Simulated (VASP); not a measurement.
# Ta4O (Im-3m) in VASP: single point with PBE

Aim: the single point of Ta4O with PBE.

Program: VASP 6.6.1. These are calculated values, not measurements. Logs are shortened: lines on timing, memory, paths and dates and some standing lists are left out, and cuts for length are marked.

## 1. The cell of the first run

The structure is cubic, space group Im-3m (No. 229). The conventional cell has a = 5.545 Å, b = 5.545 Å, c = 5.545 Å, α = 90.00°, β = 90.00°, γ = 90.00°. Ta (site symmetry -3m) has 2 O at 2.40 Å and 6 Ta at 2.77 Å within 3.2 Å. O (site symmetry m-3m) has 8 Ta at 2.40 Å within 3.2 Å.

## 2. Single point, PBE

The input, INCAR:

```
SYSTEM = Ta4O
PREC = Accurate ; ENCUT = 600
EDIFF = 1E-6 ; ISMEAR = 0
SIGMA = 0.1 ; LREAL = .FALSE.
LASPH = .TRUE. ; NELM = 120
ALGO = Normal ; ISIF = 2
LWAVE = .FALSE. ; LCHARG = .FALSE.
GGA = PE ; NBANDS = 33
GGA_COMPAT = .FALSE.
```

The input, KPOINTS:

```
Automatic mesh
0
Gamma
  10 10 10
  0.5 0.5 0.5
```

The input, POSCAR:

```
Ta4O
1.0
   -2.7723883830      2.7723883830      2.7723883830
    2.7723883830     -2.7723883830      2.7723883830
    2.7723883830      2.7723883830     -2.7723883830
Ta O
4 1
Direct
    0.5000000000      0.5000000000      0.5000000000
    0.0000000000      0.0000000000      0.5000000000
    0.0000000000      0.5000000000      0.0000000000
    0.5000000000      0.0000000000      0.0000000000
    0.0000000000      0.0000000000      0.0000000000
```

Potentials or basis: VASP PAW PBE potentials, release 64 (Ta_pv, O).

The run is started by

```bash
$ cat potpaw_PBE.64/Ta_pv/POTCAR potpaw_PBE.64/O/POTCAR > POTCAR
$ mpirun -np 1 vasp_std > vasp.out
```

OUTCAR:

```text
SYSTEM = Ta4O
   PREC = Accurate
   ENCUT = 600
   EDIFF = 1E-6
   ISMEAR = 0
   LREAL = .FALSE.
   LASPH = .TRUE.
   NELM = 120
   ISIF = 2
   GGA = PE

 ion  position               nearest neighbor table
   1  0.500  0.500  0.500-   5 2.40   5 2.40   4 2.77   2 2.77   4 2.77   3 2.77   2 2.77   3 2.77

   2  0.000  0.000  0.500-   5 2.40   5 2.40   4 2.77   1 2.77   3 2.77   3 2.77   4 2.77   1 2.77

   3  0.000  0.500  0.000-   5 2.40   5 2.40   4 2.77   1 2.77   2 2.77   2 2.77   1 2.77   4 2.77

   4  0.500  0.000  0.000-   5 2.40   5 2.40   3 2.77   1 2.77   1 2.77   2 2.77   2 2.77   3 2.77

   5  0.000  0.000  0.000-   1 2.40   2 2.40   3 2.40   4 2.40   2 2.40   3 2.40   4 2.40   1 2.40

  LATTYP: Found a body centered cubic cell.
 ALAT       =     5.5447767660

  Lattice vectors:

 A1 = (  -2.7723883830,   2.7723883830,   2.7723883830)
 A2 = (   2.7723883830,  -2.7723883830,   2.7723883830)
 A3 = (   2.7723883830,   2.7723883830,  -2.7723883830)

Analysis of symmetry for initial positions (statically):
=====================================================================
 Subroutine PRICEL returns:
 Original cell was already a primitive cell.

 Routine SETGRP: Setting up the symmetry group for a
 body centered cubic supercell.

 Subroutine GETGRP returns: Found 48 space group operations
 (whereof 48 operations were pure point group operations)
 out of a pool of 48 trial point group operations.

The static configuration has the point symmetry O_h .

Analysis of symmetry for dynamics (positions and initial velocities):
=====================================================================
 Subroutine PRICEL returns:
 Original cell was already a primitive cell.

 Routine SETGRP: Setting up the symmetry group for a
 body centered cubic supercell.

 Subroutine GETGRP returns: Found 48 space group operations
 (whereof 48 operations were pure point group operations)
 out of a pool of 48 trial point group operations.

The dynamic configuration has the point symmetry O_h .

 Subroutine INISYM returns: Found 48 space group operations
 (whereof 48 operations are pure point group operations),
 and found     1 'primitive' translations

----------------------------------------------------------------------------------------

                                     Primitive cell

  volume of cell :      85.2358

  direct lattice vectors                    reciprocal lattice vectors
    -2.772388383  2.772388383  2.772388383     0.000000000  0.180349912  0.180349912
     2.772388383 -2.772388383  2.772388383     0.180349912  0.000000000  0.180349912
     2.772388383  2.772388383 -2.772388383     0.180349912  0.180349912  0.000000000

  length of vectors
     4.801917538  4.801917538  4.801917538     0.255053291  0.255053291  0.255053291

  position of ions in fractional coordinates (direct lattice)
     0.500000000  0.500000000  0.500000000
     0.000000000  0.000000000  0.500000000
     0.000000000  0.500000000  0.000000000
     0.500000000  0.000000000  0.000000000
     0.000000000  0.000000000  0.000000000

  ion indices of the primitive-cell ions
   primitive index   ion index
                 1           1
                 2           2
                 3           3
                 4           4
                 5           5

----------------------------------------------------------------------------------------

 KPOINTS: Automatic mesh

Automatic generation of k-mesh.
 Grid dimensions read from file:
 generate k-points for:   10   10   10

 Generating k-lattice:

  Cartesian coordinates                     Fractional coordinates (reciprocal lattice)
     0.000000000  0.018034991  0.018034991     0.100000000  0.000000000  0.000000000
     0.018034991  0.000000000  0.018034991     0.000000000  0.100000000  0.000000000
     0.018034991  0.018034991  0.000000000     0.000000000  0.000000000  0.100000000

  Length of vectors
     0.025505329  0.025505329  0.025505329

  Shift w.r.t. Gamma in fractional coordinates (k-lattice)
     0.500000000  0.500000000  0.500000000

 Subroutine IBZKPT returns following result:
 ===========================================

 Found     44 irreducible k-points:

 Following reciprocal coordinates:
            Coordinates               Weight
  0.050000  0.050000  0.050000      8.000000
  0.150000  0.050000  0.050000     24.000000
  0.250000  0.050000  0.050000     24.000000
  0.350000  0.050000  0.050000     24.000000
  0.450000  0.050000  0.050000     12.000000
 -0.050000  0.050000  0.050000      6.000000
[... 16 lines left out ...]
  0.150000  0.150000  0.150000      8.000000
  0.250000  0.150000  0.150000     24.000000
 [... further k-points ...]
   k-points           NKPTS =     44   k-points in BZ     NKDIM =     44   number of bands    NBANDS=     33
   number of dos      NEDOS =    301   number of ions     NIONS =      5
   total plane-waves  NPLWV =  64000
   dimension x,y,z NGX =    40 NGY =   40 NGZ =   40
   dimension x,y,z NGXF=    80 NGYF=   80 NGZF=   80
   ions per type =               4   1
   NGX,Y,Z   is equivalent  to a cutoff of  13.85, 13.85, 13.85 a.u.
   NGXF,Y,Z  is equivalent  to a cutoff of  27.70, 27.70, 27.70 a.u.
 SYSTEM =  Ta4O
   PREC   = accura    normal or accurate (medium, high low for compatibility)
   ISTART =      0    job   : 0-new  1-cont  2-samecut
   ICHARG =      2    charge: 1-file 2-atom 10-const
   ISPIN  =      1    spin polarized calculation?
   LNONCOLLINEAR =      F non collinear calculations
   LSORBIT =      F    spin-orbit coupling
   LASPH  =      T    aspherical Exc in radial PAW
   ENCUT  =  600.0 eV  44.10 Ry    6.64 a.u.   9.59  9.59  9.59*2*pi/ulx,y,z
   NELM   =    120;   NELMIN=  2; NELMDL= -5     # of ELM steps
   EDIFF  = 0.1E-05   stopping-criterion for ELM
   LREAL  =      F    real-space projection
   EDIFFG = 0.1E-04   stopping-criterion for IOM
   NSW    =      0    number of steps for IOM
   IBRION =     -1    ionic relax: 0-MD 1-quasi-New 2-CG
   NFREE  =      0    steps in history (QN), initial steepest desc. (CG)
   ISIF   =      2    stress and relaxation
   ISYM   =      2    0-nonsym 1-usesym 2-fastsym
   POTIM  = 0.5000    time-step for ionic-motion
   TEBEG  =    0.0;   TEEND  =   0.0 temperature during run
   PSTRESS=    0.0 pullay stress
   NELECT =      50.0000    total number of electrons
   NUPDOWN=      -1.0000    fix difference up-down
   EMIN   =  10.00;   EMAX   =-10.00  energy-range for DOS
   EFERMI =   0.00;   METHOD = LEGACY
   ISMEAR =     0;   SIGMA  =   0.10  broadening in eV -4-tet -1-fermi 0-gaus
   EFERMI_NEDOS =   21; number of points for ismear=-14 and -15
   IALGO  =     38    algorithm
   IMIX   =      4    mixing-type and parameters
     AMIX     =   0.40;   BMIX     =  1.00
     AMIX_MAG =   1.60;   BMIX_MAG =  1.00
  volume/ion in A,a.u.               =      17.05       115.04
  Fermi-wavevector in a.u.,A,eV,Ry     =   1.370432  2.589741 25.552875  1.878083
  Thomas-Fermi vector in A             =   2.496219
   LORBIT       =      0    0 simple, 1 ext, 2 COOP (PROOUT), +10 PAW based schemes
   GGA     = PE    functional components
   LHFCALC =     F    Hartree Fock is set to
   AEXX    =    0.0000 exact exchange contribution
   IVDW    =     0    specifies the selected vdW correction
   LEPSILON=     F    determine dielectric tensor
   LRPA    =     F    only Hartree local field effects (RPA)
 non-spin polarized calculation
 Gauss-broadening in eV      SIGMA  =   0.10
  energy-cutoff  :      600.00
  volume of cell :       85.24
 maximum number of plane-waves:      2862
   NGX = 19   NGY = 19   NGZ = 19

 number of electron      49.9999995 magnetization

 Free energy of the ion-electron system (eV)
  ---------------------------------------------------
  ext. energy  EPLUGINS =         0.00000000
  ---------------------------------------------------
  free energy    TOTEN  =       -49.65283636 eV

  energy without entropy =      -49.63629480  energy(sigma->0) =      -49.64456558

 E-fermi :   5.6848     XC(G=0): -12.0940

 val. band max:        5.6820347840   @ k =   0.3500   0.2500   0.0500
 cond. band min:       5.6928320729   @ k =  -0.3500   0.4500   0.1500
 fundamental gap:      0.0107972889
 Fermi energy:         5.6847613890

 k-point     1 :       0.0500    0.0500    0.0500
  band No.  band energies     occupation
      1     -29.5270      2.00000
      2     -29.5212      2.00000
      3     -29.5212      2.00000
      4     -29.2028      2.00000
      5     -29.2028      2.00000
      6     -29.2007      2.00000
[... 25 lines left out ...]
     32      10.0545      0.00000
     33      10.0792      0.00000

 k-point     2 :       0.1500    0.0500    0.0500
  band No.  band energies     occupation
      1     -29.5103      2.00000
      2     -29.4968      2.00000
      3     -29.4441      2.00000
      4     -29.1741      2.00000
      5     -29.1680      2.00000
      6     -29.1247      2.00000
[... 25 lines left out ...]
     32       9.3900      0.00000
     33       9.6827      0.00000

 k-point     3 :       0.2500    0.0500    0.0500
  band No.  band energies     occupation
      1     -29.4932      2.00000
      2     -29.4703      2.00000
      3     -29.3219      2.00000
      4     -29.1201      2.00000
      5     -29.1050      2.00000
      6     -29.0038      2.00000
[... 25 lines left out ...]
     32       8.4856      0.00000
     33       8.7246      0.00000

 k-point     4 :       0.3500    0.0500    0.0500
  band No.  band energies     occupation
      1     -29.4812      2.00000
      2     -29.4523      2.00000
      3     -29.1689      2.00000
      4     -29.0424      2.00000
      5     -29.0160      2.00000
      6     -28.8506      2.00000
[... 673 lines left out ...]
     32       8.7095      0.00000
     33       8.9507      0.00000

 k-point    23 :       0.1500    0.1500    0.1500
  band No.  band energies     occupation
      1     -29.3920      2.00000
      2     -29.3528      2.00000
      3     -29.3528      2.00000
      4     -29.0333      2.00000
      5     -29.0333      2.00000
      6     -29.0188      2.00000
[... 25 lines left out ...]
     32       8.6180      0.00000
     33       8.6375      0.00000

 k-point    24 :       0.2500    0.1500    0.1500
  band No.  band energies     occupation
      1     -29.3554      2.00000
      2     -29.3181      2.00000
      3     -29.2092      2.00000
      4     -28.9709      2.00000
      5     -28.9527      2.00000
      6     -28.8855      2.00000
[... 25 lines left out ...]
     32       8.0159      0.00000
     33       8.1886      0.00000

 [... further k-points ...]
[... 5 lines left out ...]
  --------------------------------------------------------------------------------------
  -------------------------------------------------------------------------------------
  Total        0.0917977      0.0917977      0.0917977      0.0000000      0.0000000     -0.0000000
  in kB        1.7255205      1.7255205      1.7255205      0.0000000      0.0000000     -0.0000000
  external PRESSURE =       1.7255205 kB  Pullay stress =       0.0000000 kB

 VOLUME and BASIS-vectors are now :
 -----------------------------------------------------------------------------
  energy-cutoff  :      600.00
  volume of cell :       85.24
      direct lattice vectors                 reciprocal lattice vectors
    -2.772388383  2.772388383  2.772388383     0.000000000  0.180349912  0.180349912
     2.772388383 -2.772388383  2.772388383     0.180349912  0.000000000  0.180349912
     2.772388383  2.772388383 -2.772388383     0.180349912  0.180349912  0.000000000

 POSITION                                       TOTAL-FORCE (eV/Angst)
 -----------------------------------------------------------------------------------
      1.38619      1.38619      1.38619        -0.000000     -0.000000     -0.000000
      1.38619      1.38619     -1.38619        -0.000000      0.000000      0.000000
      1.38619     -1.38619      1.38619         0.000000      0.000000     -0.000000
     -1.38619      1.38619      1.38619        -0.000000      0.000000      0.000000
      0.00000      0.00000      0.00000         0.000000      0.000000      0.000000
 -----------------------------------------------------------------------------------
    total drift:                                0.000000     -0.000000      0.000000

  FREE ENERGIE OF THE ION-ELECTRON SYSTEM (eV)
  ---------------------------------------------------
  free  energy   TOTEN  =       -49.6528363582 eV

  energy  without entropy=      -49.6362947964  energy(sigma->0) =      -49.64456558
```

Wall time 4.7 min (1 thread of Intel Xeon 8481C, shared host); peak memory 0.31 GiB.

Results:

| Quantity | Value |
| --- | --- |
| Free energy | -49.6528 eV |
| Pressure | 0.2 GPa |
| Band gap on the k mesh | zero (bands 25 and 26 overlap by 1.22 eV) |

Caveat: spin-orbit coupling is left out, which moves the levels of the heavy elements.
